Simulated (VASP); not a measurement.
# Ti (P6_3/mmc) in VASP: single point with PBE

Aim: the single point of Ti with PBE.

Program: VASP 6.6.1. These are calculated values, not measurements. Logs are shortened: lines on timing, memory, paths and dates and some standing lists are left out, and cuts for length are marked.

### 1 The cell of the first run

Symmetry: P6_3/mmc, No. 194, hexagonal system. Conventional cell: a = 2.939 Å, b = 2.939 Å, c = 4.649 Å, α = 90.00°, β = 90.00°, γ = 120.00°. Ti (site symmetry -6m2) has 12 Ti at 2.88 to 2.94 Å within 3.8 Å.

### 2 Single point, PBE

INCAR reads:

```
SYSTEM = Ti
PREC = Accurate
ENCUT = 500
EDIFF = 1E-6
ISMEAR = 0
SIGMA = 0.1
LREAL = .FALSE.
LASPH = .TRUE.
NELM = 120
ALGO = Normal
ISIF = 2
LWAVE = .FALSE.
LCHARG = .FALSE.
GGA = PE
NBANDS = 19
GGA_COMPAT = .FALSE.
```

KPOINTS reads:

```
regular mesh
0
G
  18 18 10
  0 0 0
```

POSCAR reads:

```
Ti
1.0
    2.9387565352      0.0000000000      0.0000000000
   -1.4693782676      2.5450378150      0.0000000000
    0.0000000000      0.0000000000      4.6492623836
Ti
2
Direct
    0.3333333333      0.6666666667      0.2500000000
    0.6666666667      0.3333333333      0.7500000000
```

Potentials or basis: VASP PAW PBE potentials, release 64 (Ti_sv).

Command:

```sh
cat potpaw_PBE.64/Ti_sv/POTCAR > POTCAR
mpirun -np 1 vasp_std > vasp.out
```

OUTCAR:

```text
SYSTEM = Ti
   PREC = Accurate
   ENCUT = 500
   EDIFF = 1E-6
   ISMEAR = 0
   LREAL = .FALSE.
   LASPH = .TRUE.
   NELM = 120
   ISIF = 2
   GGA = PE

 ion  position               nearest neighbor table
   1  0.333  0.667  0.250-   2 2.88   2 2.88   2 2.88   2 2.88   2 2.88   2 2.88
   2  0.667  0.333  0.750-   1 2.88   1 2.88   1 2.88   1 2.88   1 2.88   1 2.88

  LATTYP: Found a hexagonal cell.
 ALAT       =     2.9387565352
 C/A-ratio  =     1.5820508871

  Lattice vectors:

 A1 = (   2.9387565352,   0.0000000000,   0.0000000000)
 A2 = (  -1.4693782676,   2.5450378150,   0.0000000000)
 A3 = (   0.0000000000,   0.0000000000,   4.6492623836)

Analysis of symmetry for initial positions (statically):
=====================================================================
 Subroutine PRICEL returns:
 Original cell was already a primitive cell.

 Routine SETGRP: Setting up the symmetry group for a
 hexagonal supercell.

 Subroutine GETGRP returns: Found 24 space group operations
 (whereof 12 operations were pure point group operations)
 out of a pool of 24 trial point group operations.

The static configuration has the point symmetry D_3d.
 The point group associated with its full space group is D_6h.

Analysis of symmetry for dynamics (positions and initial velocities):
=====================================================================
 Subroutine PRICEL returns:
 Original cell was already a primitive cell.

 Routine SETGRP: Setting up the symmetry group for a
 hexagonal supercell.

 Subroutine GETGRP returns: Found 24 space group operations
 (whereof 12 operations were pure point group operations)
 out of a pool of 24 trial point group operations.

The dynamic configuration has the point symmetry D_3d.
 The point group associated with its full space group is D_6h.

 Subroutine INISYM returns: Found 24 space group operations
 (whereof 12 operations are pure point group operations),
 and found     1 'primitive' translations

----------------------------------------------------------------------------------------

                                     Primitive cell

  volume of cell :      34.7730

  direct lattice vectors                    reciprocal lattice vectors
     2.938756535  0.000000000  0.000000000     0.340279975  0.196460735  0.000000000
    -1.469378268  2.545037815  0.000000000     0.000000000  0.392921470  0.000000000
     0.000000000  0.000000000  4.649262384     0.000000000  0.000000000  0.215087882

  length of vectors
     2.938756535  2.938756535  4.649262384     0.392921470  0.392921470  0.215087882

  position of ions in fractional coordinates (direct lattice)
     0.333333333  0.666666667  0.250000000
     0.666666667  0.333333333  0.750000000

  ion indices of the primitive-cell ions
   primitive index   ion index
                 1           1
                 2           2

----------------------------------------------------------------------------------------

 KPOINTS: regular mesh

Automatic generation of k-mesh.
 Grid dimensions read from file:
 generate k-points for:   18   18   10

 Generating k-lattice:

  Cartesian coordinates                     Fractional coordinates (reciprocal lattice)
     0.018904443  0.010914485  0.000000000     0.055555556  0.000000000  0.000000000
     0.000000000  0.021828971  0.000000000     0.000000000  0.055555556  0.000000000
     0.000000000  0.000000000  0.021508788     0.000000000  0.000000000  0.100000000

  Length of vectors
     0.021828971  0.021828971  0.021508788

  Shift w.r.t. Gamma in fractional coordinates (k-lattice)
     0.000000000  0.000000000  0.000000000

 Subroutine IBZKPT returns following result:
 ===========================================

 Found    222 irreducible k-points:

 Following reciprocal coordinates:
            Coordinates               Weight
  0.000000  0.000000  0.000000      1.000000
  0.055556 -0.000000  0.000000      6.000000
  0.111111 -0.000000  0.000000      6.000000
  0.166667  0.000000  0.000000      6.000000
  0.222222 -0.000000  0.000000      6.000000
  0.277778 -0.000000  0.000000      6.000000
[... 16 lines left out ...]
  0.333333  0.111111  0.000000     12.000000
  0.388889  0.111111  0.000000     12.000000
 [... further k-points ...]
   k-points           NKPTS =    222   k-points in BZ     NKDIM =    222   number of bands    NBANDS=     19
   number of dos      NEDOS =    301   number of ions     NIONS =      2
   total plane-waves  NPLWV =  20736
   dimension x,y,z NGX =    24 NGY =   24 NGZ =   36
   dimension x,y,z NGXF=    48 NGYF=   48 NGZF=   72
   ions per type =               2
   NGX,Y,Z   is equivalent  to a cutoff of  13.58, 13.58, 12.87 a.u.
   NGXF,Y,Z  is equivalent  to a cutoff of  27.15, 27.15, 25.75 a.u.
 SYSTEM =  Ti
   PREC   = accura    normal or accurate (medium, high low for compatibility)
   ISTART =      0    job   : 0-new  1-cont  2-samecut
   ICHARG =      2    charge: 1-file 2-atom 10-const
   ISPIN  =      1    spin polarized calculation?
   LNONCOLLINEAR =      F non collinear calculations
   LSORBIT =      F    spin-orbit coupling
   LASPH  =      T    aspherical Exc in radial PAW
   ENCUT  =  500.0 eV  36.75 Ry    6.06 a.u.   5.36  5.36  8.48*2*pi/ulx,y,z
   NELM   =    120;   NELMIN=  2; NELMDL= -5     # of ELM steps
   EDIFF  = 0.1E-05   stopping-criterion for ELM
   LREAL  =      F    real-space projection
   EDIFFG = 0.1E-04   stopping-criterion for IOM
   NSW    =      0    number of steps for IOM
   IBRION =     -1    ionic relax: 0-MD 1-quasi-New 2-CG
   NFREE  =      0    steps in history (QN), initial steepest desc. (CG)
   ISIF   =      2    stress and relaxation
   ISYM   =      2    0-nonsym 1-usesym 2-fastsym
   POTIM  = 0.5000    time-step for ionic-motion
   TEBEG  =    0.0;   TEEND  =   0.0 temperature during run
   PSTRESS=    0.0 pullay stress
   NELECT =      24.0000    total number of electrons
   NUPDOWN=      -1.0000    fix difference up-down
   EMIN   =  10.00;   EMAX   =-10.00  energy-range for DOS
   EFERMI =   0.00;   METHOD = LEGACY
   ISMEAR =     0;   SIGMA  =   0.10  broadening in eV -4-tet -1-fermi 0-gaus
   EFERMI_NEDOS =   21; number of points for ismear=-14 and -15
   IALGO  =     38    algorithm
   IMIX   =      4    mixing-type and parameters
     AMIX     =   0.40;   BMIX     =  1.00
     AMIX_MAG =   1.60;   BMIX_MAG =  1.00
  volume/ion in A,a.u.               =      17.39       117.33
  Fermi-wavevector in a.u.,A,eV,Ry     =   1.446765  2.733989 28.478742  2.093128
  Thomas-Fermi vector in A             =   2.564796
   LORBIT       =      0    0 simple, 1 ext, 2 COOP (PROOUT), +10 PAW based schemes
   GGA     = PE    functional components
   LHFCALC =     F    Hartree Fock is set to
   AEXX    =    0.0000 exact exchange contribution
   IVDW    =     0    specifies the selected vdW correction
   LEPSILON=     F    determine dielectric tensor
   LRPA    =     F    only Hartree local field effects (RPA)
 non-spin polarized calculation
 Gauss-broadening in eV      SIGMA  =   0.10
  energy-cutoff  :      500.00
  volume of cell :       34.77
 maximum number of plane-waves:       911
 NGX is ok and might be reduce to    24

 number of electron      24.0000002 magnetization

 Free energy of the ion-electron system (eV)
  ---------------------------------------------------
  ext. energy  EPLUGINS =         0.00000000
  ---------------------------------------------------
  free energy    TOTEN  =       -15.67700351 eV

  energy without entropy =      -15.66758672  energy(sigma->0) =      -15.67229511

 E-fermi :   8.3357     XC(G=0): -11.4925

 val. band max:        8.3259772974   @ k =   0.1667   0.0000   0.1000
 cond. band min:       8.3521309830   @ k =   0.0556  -0.0000   0.5000
 fundamental gap:      0.0261536856
 Fermi energy:         8.3357099894

 k-point     1 :       0.0000    0.0000    0.0000
  band No.  band energies     occupation
      1     -48.5381      2.00000
      2     -48.4016      2.00000
      3     -25.1265      2.00000
      4     -24.4844      2.00000
      5     -24.4844      2.00000
      6     -24.4194      2.00000
[... 11 lines left out ...]
     18       9.9402      0.00000
     19      11.4708      0.00000

 k-point     2 :       0.0556   -0.0000    0.0000
  band No.  band energies     occupation
      1     -48.5351      2.00000
      2     -48.4004      2.00000
      3     -25.1197      2.00000
      4     -24.4982      2.00000
      5     -24.4891      2.00000
      6     -24.4223      2.00000
[... 11 lines left out ...]
     18       9.8909      0.00000
     19      11.4976      0.00000

 k-point     3 :       0.1111   -0.0000    0.0000
  band No.  band energies     occupation
      1     -48.5263      2.00000
      2     -48.3970      2.00000
      3     -25.0998      2.00000
      4     -24.5383      2.00000
      5     -24.5023      2.00000
      6     -24.4393      2.00000
[... 11 lines left out ...]
     18       9.8104      0.00000
     19      11.5649      0.00000

 k-point     4 :       0.1667    0.0000    0.0000
  band No.  band energies     occupation
      1     -48.5126      2.00000
      2     -48.3921      2.00000
      3     -25.0681      2.00000
      4     -24.6000      2.00000
      5     -24.5221      2.00000
      6     -24.5015      2.00000
[... 11 lines left out ...]
     18      10.0634      0.00000
     19      11.6474      0.00000

 k-point     5 :       0.2222   -0.0000    0.0000
  band No.  band energies     occupation
      1     -48.4952      2.00000
      2     -48.3865      2.00000
      3     -25.0265      2.00000
      4     -24.6762      2.00000
      5     -24.5760      2.00000
      6     -24.5456      2.00000
[... 11 lines left out ...]
     18      10.3906      0.00000
     19      11.7255      0.00000
[... 334 lines left out ...]
      2     -48.3801      2.00000
      3     -24.9621      2.00000
      4     -24.7546      2.00000
      5     -24.6938      2.00000
      6     -24.5662      2.00000
[... 11 lines left out ...]
     18      11.1006      0.00000
     19      11.7395      0.00000

 k-point    22 :       0.2778    0.1111    0.0000
  band No.  band energies     occupation
      1     -48.4510      2.00000
      2     -48.3770      2.00000
      3     -24.9115      2.00000
      4     -24.8265      2.00000
      5     -24.7421      2.00000
      6     -24.6017      2.00000
[... 11 lines left out ...]
     18      11.5654      0.00000
     19      11.7708      0.00000

 k-point    23 :       0.3333    0.1111    0.0000
  band No.  band energies     occupation
      1     -48.4342      2.00000
      2     -48.3761      2.00000
      3     -24.8853      2.00000
      4     -24.8623      2.00000
      5     -24.7809      2.00000
      6     -24.6305      2.00000
[... 11 lines left out ...]
     18      11.7919      0.00000
     19      12.0464      0.00000

 k-point    24 :       0.3889    0.1111    0.0000
  band No.  band energies     occupation
      1     -48.4217      2.00000
      2     -48.3770      2.00000
      3     -24.9237      2.00000
      4     -24.8226      2.00000
      5     -24.8062      2.00000
      6     -24.6490      2.00000
[... 11 lines left out ...]
     18      11.8035      0.00000
     19      12.5328      0.00000

 [... further k-points ...]
[... 5 lines left out ...]
  --------------------------------------------------------------------------------------
  -------------------------------------------------------------------------------------
  Total       -0.0570049     -0.0570049     -0.0578532      0.0000000     -0.0000000      0.0000000
  in kB       -2.6265220     -2.6265220     -2.6656060      0.0000000     -0.0000000      0.0000000
  external PRESSURE =      -2.6395500 kB  Pullay stress =       0.0000000 kB

 VOLUME and BASIS-vectors are now :
 -----------------------------------------------------------------------------
  energy-cutoff  :      500.00
  volume of cell :       34.77
      direct lattice vectors                 reciprocal lattice vectors
     2.938756535  0.000000000  0.000000000     0.340279975  0.196460735  0.000000000
    -1.469378268  2.545037815  0.000000000     0.000000000  0.392921470  0.000000000
     0.000000000  0.000000000  4.649262384     0.000000000  0.000000000  0.215087882

 POSITION                                       TOTAL-FORCE (eV/Angst)
 -----------------------------------------------------------------------------------
     -0.00000      1.69669      1.16232         0.000000     -0.000000      0.000000
      1.46938      0.84835      3.48695        -0.000000      0.000000      0.000000
 -----------------------------------------------------------------------------------
    total drift:                               -0.000000      0.000000     -0.000000

  FREE ENERGIE OF THE ION-ELECTRON SYSTEM (eV)
  ---------------------------------------------------
  free  energy   TOTEN  =       -15.6770035088 eV

  energy  without entropy=      -15.6675867211  energy(sigma->0) =      -15.67229511
```

It took 70 s on 1 thread of Intel Xeon 8481C, shared host; peak memory 0.24 GiB.

What came out:

```
Free energy            : -15.6770 eV
Pressure               : -0.3 GPa
Band gap on the k mesh : zero (bands 12 and 13 overlap by 1.10 eV)
```

Levels at points of the mesh, in eV from the Fermi level:
```
           k point  band 8  band 9  band 10  band 11  band 12  band 13  band 14  band 15  band 16  band 17
(0.00, 0.00, 0.00)  -32.72   -6.22    -2.70     0.76     0.76     0.77     0.88     1.26     1.26     1.60
(0.50, 0.00, 0.00)  -32.79   -2.36    -2.16    -1.85    -0.65     0.46     0.62     1.17     3.32     3.55
(0.00, 0.00, 0.50)  -32.77   -4.36    -4.36     0.08     0.08     0.67     0.67     0.67     0.67     2.78
(0.50, 0.00, 0.50)  -32.88   -2.55    -2.55    -0.82    -0.82     1.31     1.31     1.71     1.71     3.46
```

The gap in the log of VASP goes by the Fermi energy; the results here count the filled bands.